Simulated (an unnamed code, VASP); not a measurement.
## Au: VASP beside the unnamed code

The input INCAR:

```
PREC     = Accurate       # precision mode
ENCUT    = 600            # plane-wave cutoff, eV
EDIFF    = 1E-7           # SCF threshold, eV
ISMEAR   = 0              # smearing method
SIGMA    = 0.1            # smearing width, eV
LREAL    = False          # projectors in reciprocal space
LASPH    = True           # aspherical terms in the spheres
NELM     = 100            # most SCF steps
ALGO     = Fast           # electronic algorithm
ISIF     = 3              # what is computed and relaxed
LWAVE    = False          # write WAVECAR
LCHARG   = False          # write CHGCAR
GGA      = CA             # functional
IBRION   = 2              # ionic algorithm
NSW      = 80             # ionic steps
EDIFFG   = -0.003         # ionic threshold
```

The input KPOINTS:

```
regular mesh
0
Gamma
  34 34 34
```

Contents of POSCAR:

```
Au
1.0
    0.0000000000      2.0400000000      2.0400000000
    2.0400000000      0.0000000000      2.0400000000
    2.0400000000      2.0400000000      0.0000000000
Au
1
Direct
    0.0000000000      0.0000000000      0.0000000000
```

Input for the unnamed code:

```yaml
crystal:
  lattice:
    - [0.0, 2.04, 2.04]
    - [2.04, 0.0, 2.04]
    - [2.04, 2.04, 0.0]
  atoms:
    - { symbol: Au, position: [0.0, 0.0, 0.0] }
scf:
  occupations: { method: gaussian, width: 0.1 }
output:
  forces: true
  stress: true
  eigenvalues: true
  write_density: true
  write_potential: true
  elf: true
  volumetric_format: npy
kpoints:
  mp_grid: { grid: [34, 34, 34] }
hamiltonian:
  xc: lda
relax:
  f_tol: 0.003
  max_steps: 60
  cell: { stress_tol: 0.02 }
```

Alike in both runs: task relaxation of cell and atoms; functional LDA; k mesh 34 × 34 × 34; occupations gaussian, width 0.1 eV; no spin polarisation.

```csv
,VASP,unnamed code
version,VASP 6.6.1,unnamed code
potentials or method,"VASP PAW LDA potentials, release 64 (Au)","scalar-relativistic, plane waves, PAW"
plane-wave cutoff (eV),600,420
valence electrons in the cell,11,19
```

|  | VASP | unnamed code | unnamed code less VASP |
| --- | --- | --- | --- |
| gap on the k mesh at the Fermi level, each at its own relaxed structure (eV) | none | none | - |
| relaxed volume (Å³/atom) | 16.62 | 16.57 | -0.050 |
| relaxed length of the cell vector where the two differ most in proportion (Å) | 2.865 | 2.862 | -0.0029 |

LDA's correlation is that of Perdew and Zunger in VASP and of Perdew and Wang (1992) in the unnamed code. A gap of «none» marks a metal or a gap that the smearing closes. VASP's potentials hold 11 valence electrons a cell and the unnamed code's 19, so a difference there can come from the potentials and not from the codes.

Spin-orbit coupling is off throughout.

Cost of the runs:

- unnamed code: 7.6 s of wall time on 8 threads of an Intel Xeon Platinum 8488C (Sapphire Rapids), started by `dft run input.yaml --threads 8 --pin off --max-ram 24576MiB --backend cpu --events-out ev --progress --plain --runs-dir out`.

Each time is that of a single run on a host shared with other jobs, which can slow it. The unnamed code's time covers its whole relaxation, of 5 steps. The unnamed code was a development build.
